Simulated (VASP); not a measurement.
# GaSi11O23 (a cell with a defect) in VASP: single point with HSE06

Aim: the single point of GaSi11O23 (a cell with a defect) with HSE06.

All numbers are computed with VASP 6.6.1; they aren't measurements. Logs are shortened: lines on timing, memory, paths and dates and some standing lists are left out, and cuts for length are marked.

### Step 1. The cell of the first run

The cell holds a defect, 35 atoms: a = 7.454 Å, b = 7.454 Å, c = 10.042 Å, α = 70.32°, β = 70.32°, γ = 71.37°.

### Step 2. Single point, HSE06

The input, POSCAR:

```
GaSi11O23
1.0
   -2.5104095100      4.3481568300      5.5092742100
    5.0208190300      0.0000000000      5.5092742100
    5.0208190300      8.6963136500      0.0000000000
Si O Ga
11 23 1
Direct
    0.4004993700      0.9359967300      0.0386935700
    0.9712766300      0.4076751400      0.2887802200
   -0.0097605100      0.0031677600      0.2646326000
    0.5023054300      0.5114121400      0.0088455800
   -0.0037249300      0.5832180800      0.4505836200
    0.5844847400      0.0882156000      0.2046666400
    0.3768003000      0.9328799700      0.5373438300
    0.9064965600      0.4121227300      0.8002186000
   -0.0186899200     -0.0014155900      0.7626828100
    0.0988918100      0.5675819600      0.9548852500
    0.5804151600      0.0436635300      0.7017135600
    0.1427455900      0.4429404600      0.3412553100
    0.5514076100      0.9877161600      0.0972250500
    0.0281372400      0.8016706700      0.3948492200
    0.5616445700      0.3224418300      0.1379032700
    0.1774409300      0.0230971400      0.1255798000
    0.7982622200      0.5435388800      0.4098953200
    0.5288898200      0.2653458600      0.5996125900
    0.8082458600      0.9934797900      0.2177966900
    0.4382245900      0.6996416000      0.0748891900
    0.9397518400      0.1892128900      0.3358621100
    0.4313438400      0.0476587100      0.3654261100
    0.9604438100      0.5232090700      0.1243714600
    0.0610751700      0.4436441600      0.8658754900
    0.5456408900      0.9083979000      0.6173365000
    0.0484099900      0.8011528200      0.8839427800
    0.1621460300      0.0432932400      0.6187910800
    0.6856722400      0.5318968400      0.8626825300
    0.3267708300      0.4881905300      0.9583199400
    0.8063073800      0.9755879600      0.7114613200
    0.3622123200      0.7109353300      0.5531443500
    0.9078792200      0.1829242100      0.8360015300
    0.4297977100      0.0312982700      0.8637391700
    0.9664311800      0.5001310200      0.6220337400
    0.5524882700      0.5044119600      0.5384442300
```

The input, INCAR.step1:

```
SYSTEM = GaSi11O23
ALGO = Normal ; EDIFF = 1E-5
ENCUT = 520 ; GGA = PE
GGA_COMPAT = .False. ; ISIF = 2
ISMEAR = -1 ; LASPH = .True.
LCHARG = .False. ; LREAL = Auto
LWAVE = .True. ; NBANDS = 120
NELECT = 194.0 ; NELM = 120
PREC = Accurate ; SIGMA = 0.01
```

The input, INCAR.step2:

```
SYSTEM = GaSi11O23
ALGO = Normal ; EDIFF = 1E-6
ENCUT = 520 ; GGA = PE
GGA_COMPAT = .False. ; HFSCREEN = 0.2079
ISIF = 2 ; ISMEAR = -1
ISTART = 1 ; LASPH = .True.
LCHARG = .False. ; LHFCALC = .True.
LREAL = Auto ; LWAVE = .False.
NBANDS = 120 ; NELECT = 194.0
NELM = 120 ; PREC = Accurate
PRECFOCK = Fast ; SIGMA = 0.01
```

The input, KPOINTS:

```
Automatic mesh
0
Gamma
  1 1 1
  0.25 0.25 0.25
```

Potentials or basis: VASP PAW PBE potentials, release 64 (Si, O, Ga_d).

On the command line:

```
$ cat potpaw_PBE.64/Si/POTCAR potpaw_PBE.64/O/POTCAR potpaw_PBE.64/Ga_d/POTCAR > POTCAR
$ cp INCAR.step1 INCAR
$ mpirun -np 1 vasp_std > vasp.out
$ cp INCAR.step2 INCAR
$ mpirun -np 1 vasp_std > vasp.out
```

OUTCAR:

```text
SYSTEM = GaSi11O23
   EDIFF = 1E-6
   ENCUT = 520
   GGA = PE
   HFSCREEN = 0.2079
   ISIF = 2
   ISMEAR = -1
   ISTART = 1
   LASPH = .True.
   LHFCALC = .True.
   LREAL = Auto
   NELECT = 194.0
   NELM = 120
   PREC = Accurate
   PRECFOCK = Fast

 ion  position               nearest neighbor table
   1  0.400  0.936  0.039-  13 1.62  20 1.62  33 1.62  16 1.63   4 3.10  11 3.11   6 3.12   3 3.14

   2  0.971  0.408  0.289-  23 1.60  21 1.61  12 1.66  17 1.76   5 2.49   3 3.06  10 3.07
   3  0.990  0.003  0.265-  19 1.61  16 1.61  14 1.64  21 1.65   5 3.05   2 3.06   6 3.11   1 3.14

   4  0.502  0.511  0.009-  15 1.62  20 1.62  29 1.63  28 1.64   8 3.06   6 3.10   1 3.10  10 3.11

   5  0.996  0.583  0.451-  34 1.58  14 1.60  12 1.65  17 1.79   2 2.49   3 3.05
   6  0.584  0.088  0.205-  15 1.62  13 1.62  19 1.62  22 1.63   4 3.10   3 3.11   1 3.12
   7  0.377  0.933  0.537-  22 1.62  27 1.62  25 1.64  31 1.64  11 3.02   9 3.06
   8  0.906  0.412  0.800-  24 1.61  32 1.62  28 1.63  34 1.64   4 3.06   9 3.08  10 3.10
   9  0.981  0.999  0.763-  26 1.62  30 1.63  32 1.63  27 1.63   7 3.06   8 3.08  11 3.14
  10  0.099  0.568  0.955-  26 1.61  29 1.62  24 1.62  23 1.65   2 3.07   8 3.10   4 3.11
  11  0.580  0.044  0.702-  30 1.62  18 1.63  33 1.63  25 1.64   7 3.02   1 3.11   9 3.14
  12  0.143  0.443  0.341-   5 1.65   2 1.66
  13  0.551  0.988  0.097-   6 1.62   1 1.62
  14  0.028  0.802  0.395-   5 1.60   3 1.64
  15  0.562  0.322  0.138-   4 1.62   6 1.62
  16  0.177  0.023  0.126-   3 1.61   1 1.63
  17  0.798  0.544  0.410-   2 1.76   5 1.79  35 1.90
  18  0.529  0.265  0.600-  11 1.63  35 1.72
  19  0.808  0.993  0.218-   3 1.61   6 1.62
  20  0.438  0.700  0.075-   4 1.62   1 1.62
  21  0.940  0.189  0.336-   2 1.61   3 1.65
  22  0.431  0.048  0.365-   7 1.62   6 1.63
  23  0.960  0.523  0.124-   2 1.60  10 1.65
[... 9 lines left out ...]
  33  0.430  0.031  0.864-   1 1.62  11 1.63
  34  0.966  0.500  0.622-   5 1.58   8 1.64
  35  0.552  0.504  0.538-  18 1.72  31 1.74  17 1.90

  LATTYP: Found a base centered monoclinic cell.
 ALAT       =    12.1085520629
 B/A-ratio  =     0.7181959996
 C/A-ratio  =     0.8293013073
 COS(beta)  =    -0.4146506542

  Lattice vectors:

 A1 = (   2.5104095100,  -4.3481568300,  -5.5092742100)
 A2 = (  -5.0208190300,   0.0000000000,  -5.5092742100)
 A3 = (   5.0208190300,   8.6963136500,   0.0000000000)

Analysis of symmetry for initial positions (statically):
=====================================================================
 Subroutine PRICEL returns:
 Original cell was already a primitive cell.

 Routine SETGRP: Setting up the symmetry group for a
 base centered monoclinic supercell.

 Subroutine GETGRP returns: Found  1 space group operations
 (whereof  1 operations were pure point group operations)
 out of a pool of  4 trial point group operations.

The static configuration has the point symmetry C_1 .

Analysis of symmetry for dynamics (positions and initial velocities):
=====================================================================
 Subroutine PRICEL returns:
 Original cell was already a primitive cell.

 Routine SETGRP: Setting up the symmetry group for a
 base centered monoclinic supercell.

 Subroutine GETGRP returns: Found  1 space group operations
 (whereof  1 operations were pure point group operations)
 out of a pool of  4 trial point group operations.

The dynamic configuration has the point symmetry C_1 .

 Subroutine INISYM returns: Found  1 space group operations
 (whereof  1 operations are pure point group operations),
 and found     1 'primitive' translations

----------------------------------------------------------------------------------------

                                     Primitive cell

  volume of cell :     481.0987

  direct lattice vectors                    reciprocal lattice vectors
    -2.510409510  4.348156830  5.509274210    -0.099585346  0.057495626  0.090756056
     5.020819030  0.000000000  5.509274210     0.099585346 -0.057495626  0.090756056
     5.020819030  8.696313650  0.000000000     0.049792673  0.086243439 -0.045378028

  length of vectors
     7.453906764  7.453906764 10.041638055     0.146491126  0.146491126  0.109436770

  position of ions in fractional coordinates (direct lattice)
     0.400499370  0.935996730  0.038693570
     0.971276630  0.407675140  0.288780220
     0.990239490  0.003167760  0.264632600
     0.502305430  0.511412140  0.008845580
     0.996275070  0.583218080  0.450583620
     0.584484740  0.088215600  0.204666640
[... 27 lines left out ...]
     0.966431180  0.500131020  0.622033740
     0.552488270  0.504411960  0.538444230

  ion indices of the primitive-cell ions
   primitive index   ion index
                 1           1
                 2           2
                 3           3
                 4           4
                 5           5
                 6           6
[... 27 lines left out ...]
                34          34
                35          35

----------------------------------------------------------------------------------------

 KPOINTS: Automatic mesh

Automatic generation of k-mesh.
 Grid dimensions read from file:
 generate k-points for:    1    1    1

 Generating k-lattice:

  Cartesian coordinates                     Fractional coordinates (reciprocal lattice)
    -0.099585346  0.057495626  0.090756056     1.000000000  0.000000000  0.000000000
     0.099585346 -0.057495626  0.090756056    -0.000000000  1.000000000  0.000000000
     0.049792673  0.086243439 -0.045378028     0.000000000  0.000000000  1.000000000

  Length of vectors
     0.146491126  0.146491126  0.109436770

  Shift w.r.t. Gamma in fractional coordinates (k-lattice)
     0.250000000  0.250000000  0.250000000

 Subroutine IBZKPT returns following result:
 ===========================================

 Found      1 irreducible k-points:

 Following reciprocal coordinates:
            Coordinates               Weight
  0.250000  0.250000  0.250000      2.000000
   k-points           NKPTS =      1   k-points in BZ     NKDIM =      2   number of bands    NBANDS=    120
   number of dos      NEDOS =    301   number of ions     NIONS =     35
   total plane-waves  NPLWV = 250880
   dimension x,y,z NGX =    56 NGY =   56 NGZ =   80
   dimension x,y,z NGXF=   112 NGYF=  112 NGZF=  160
   ions per type =              11  23   1
   NGX,Y,Z   is equivalent  to a cutoff of  12.49, 12.49, 13.24 a.u.
   NGXF,Y,Z  is equivalent  to a cutoff of  24.98, 24.98, 26.49 a.u.
 SYSTEM =  GaSi11O23
   PREC   = accura    normal or accurate (medium, high low for compatibility)
   ISTART =      1    job   : 0-new  1-cont  2-samecut
   ICHARG =      0    charge: 1-file 2-atom 10-const
   ISPIN  =      1    spin polarized calculation?
   LNONCOLLINEAR =      F non collinear calculations
   LSORBIT =      F    spin-orbit coupling
   LASPH  =      T    aspherical Exc in radial PAW
   ENCUT  =  520.0 eV  38.22 Ry    6.18 a.u.  13.86 13.86 18.67*2*pi/ulx,y,z
   NELM   =    120;   NELMIN=  2; NELMDL=  0     # of ELM steps
   EDIFF  = 0.1E-05   stopping-criterion for ELM
   LREAL  =      T    real-space projection
   EDIFFG = 0.1E-04   stopping-criterion for IOM
   NSW    =      0    number of steps for IOM
   IBRION =     -1    ionic relax: 0-MD 1-quasi-New 2-CG
   NFREE  =      0    steps in history (QN), initial steepest desc. (CG)
   ISIF   =      2    stress and relaxation
   ISYM   =      3    0-nonsym 1-usesym 2-fastsym
   POTIM  = 0.5000    time-step for ionic-motion
   TEBEG  =    0.0;   TEEND  =   0.0 temperature during run
   PSTRESS=    0.0 pullay stress
   NELECT =     194.0000    total number of electrons
   NUPDOWN=      -1.0000    fix difference up-down
   EMIN   =  10.00;   EMAX   =-10.00  energy-range for DOS
   EFERMI =   0.00;   METHOD = LEGACY
   ISMEAR =    -1;   SIGMA  =   0.01  broadening in eV -4-tet -1-fermi 0-gaus
   EFERMI_NEDOS =   21; number of points for ismear=-14 and -15
   IALGO  =     38    algorithm
   IMIX   =      1    mixing-type and parameters
     AMIX     =   0.40;   BMIX     =  1.00
     AMIX_MAG =   1.60;   BMIX_MAG =  1.00
  volume/ion in A,a.u.               =      13.75        92.76
  Fermi-wavevector in a.u.,A,eV,Ry     =   1.209476  2.285579 19.903050  1.462833
  Thomas-Fermi vector in A             =   2.345053
   LORBIT       =      0    0 simple, 1 ext, 2 COOP (PROOUT), +10 PAW based schemes
   GGA     = PE    functional components
   LHFCALC =     T    Hartree Fock is set to
   PRECFOCK=fast      Normal, Fast or Accurate (Low or Medium for compatibility)
   ENCUT4O =  -1.0   cutoff for four orbital integrals eV
   NKREDX  =     1    reduce k-point grid by
   NKREDY  =     1    reduce k-point grid by
   NKREDZ  =     1    reduce k-point grid by
   AEXX    =    0.2500 exact exchange contribution
   HFSCREEN=    0.2079 screening length (either q_TF or 0.3 A-1)
   HFSCREENC=   0.2079 screening length for correlation (either q_TF or 0.3 A-1)
   ENCUTFOCK=  -1.0 apply spherical cutoff to Coloumb kernel
   IVDW    =     0    specifies the selected vdW correction
   LEPSILON=     F    determine dielectric tensor
   LRPA    =     F    only Hartree local field effects (RPA)
 non-spin polarized calculation
  energy-cutoff  :      520.00
  volume of cell :      481.10
 maximum number of plane-waves:     12934
 NGX is ok and might be reduce to    56
  NGX = 30; NGY = 30; NGZ = 40

 number of electron     194.0000008 magnetization

 Free energy of the ion-electron system (eV)
  ---------------------------------------------------
  ext. energy  EPLUGINS =         0.00000000
  ---------------------------------------------------
  free energy    TOTEN  =      -334.50842837 eV

  energy without entropy =     -334.50842837  energy(sigma->0) =     -334.50842837

 E-fermi :  -0.4498     XC(G=0):  -7.2650

 val. band max:       -0.7077913860   @ k =   0.2500   0.2500   0.2500
 cond. band min:       5.4283404708   @ k =   0.2500   0.2500   0.2500
 fundamental gap:      6.1361318568
 Fermi energy:        -0.4497586056

 k-point     1 :       0.2500    0.2500    0.2500
  band No.  band energies     occupation
      1     -22.3087      2.00000
      2     -21.3225      2.00000
      3     -21.0926      2.00000
      4     -20.9787      2.00000
      5     -20.7955      2.00000
      6     -20.6630      2.00000
[... 101 lines left out ...]
    108      10.0224      0.00000
    109      10.2528      0.00000
 [bands above 109 left out]

------------------------ aborting loop because EDIFF is reached ----------------------------------------

  FORCE on cell =-STRESS in cart. coord.  units (eV):
  Direction    XX          YY          ZZ          XY          YZ          ZX
  --------------------------------------------------------------------------------------
  -------------------------------------------------------------------------------------
  Total      -20.3512777    -20.1363177    -21.2773764     -4.3175035      0.2658750     -0.0674205
  in kB      -67.7747800    -67.0589098    -70.8589172    -14.3783528      0.8854296     -0.2245271
  external PRESSURE =     -68.5642023 kB  Pullay stress =       0.0000000 kB

 VOLUME and BASIS-vectors are now :
 -----------------------------------------------------------------------------
  energy-cutoff  :      520.00
  volume of cell :      481.10
      direct lattice vectors                 reciprocal lattice vectors
    -2.510409510  4.348156830  5.509274210    -0.099585346  0.057495626  0.090756056
     5.020819030  0.000000000  5.509274210     0.099585346 -0.057495626  0.090756056
     5.020819030  8.696313650  0.000000000     0.049792673  0.086243439 -0.045378028

 POSITION                                       TOTAL-FORCE (eV/Angst)
 -----------------------------------------------------------------------------------
      3.88833      2.07793      7.36312         0.031957     -0.002521     -0.001293
      1.05847      6.73459      7.59702         0.014947     -0.025323     -0.012749
     -1.14133      6.60704      5.47295         0.004698      0.029233     -0.037113
      1.35113      2.26103      5.58485         0.024359      0.034277     -0.006724
      2.68947      8.25038      8.70186         0.021319      0.106413      0.079507
      0.00321      4.32128      3.70609        -0.030294      0.030447      0.023075
[... 27 lines left out ...]
      3.20805      9.61159      8.07969         0.001783     -0.120510     -0.103561
      3.84902      7.08479      5.82275         0.024381     -0.159393     -0.186545
 -----------------------------------------------------------------------------------
    total drift:                               -0.010193     -0.001460     -0.011250

  FREE ENERGIE OF THE ION-ELECTRON SYSTEM (eV)
  ---------------------------------------------------
  free  energy   TOTEN  =      -334.5084283745 eV

  energy  without entropy=     -334.5084283745  energy(sigma->0) =     -334.50842837
```

It took 28 min on 1 thread of Intel Xeon 8259CL, shared host; peak memory 0.75 GiB.

What came out:

- Free energy: -334.5084 eV
- Largest force: 0.755 eV/Å

Forces on the atoms (eV/Å):
```
Si   0.032 -0.003 -0.001
Si   0.015 -0.025 -0.013
Si   0.005  0.029 -0.037
Si   0.024  0.034 -0.007
Si   0.021  0.106  0.080
Si  -0.030  0.030  0.023
Si   0.008 -0.061 -0.124
Si  -0.040  0.005  0.064
Si  -0.002  0.013  0.004
Si  -0.025 -0.011 -0.008
Si  -0.004 -0.130  0.014
O    0.540 -0.321 -0.418
O    0.306 -0.048 -0.141
O   -0.149 -0.370 -0.243
O   -0.189 -0.270 -0.158
O   -0.102  0.241 -0.141
O   -0.233  0.287  0.042
O    0.017  0.325  0.205
O    0.300  0.081  0.127
O   -0.127 -0.318  0.145
O   -0.161 -0.263  0.294
O   -0.237  0.186  0.063
O   -0.267  0.290  0.126
O    0.351 -0.119 -0.060
O    0.350 -0.197 -0.002
O   -0.175 -0.188 -0.114
O   -0.161  0.270 -0.217
O   -0.141  0.313 -0.194
O    0.328  0.093  0.107
O    0.304  0.071  0.077
O   -0.190  0.236  0.506
O   -0.139 -0.261  0.229
O   -0.256  0.251  0.062
O    0.002 -0.121 -0.104
Ga   0.024 -0.159 -0.187
```

Caveat: the k points lie up to 0.92 Å⁻¹ apart, too coarse for converged energies, forces and pressures; the cell carries a net charge on a neutralising background, which shifts energy and pressure; the cell is charged against a uniform background, so pressure and absolute levels hang on convention; the PAW data sets were made with another functional, which shifts forces and pressure a little.
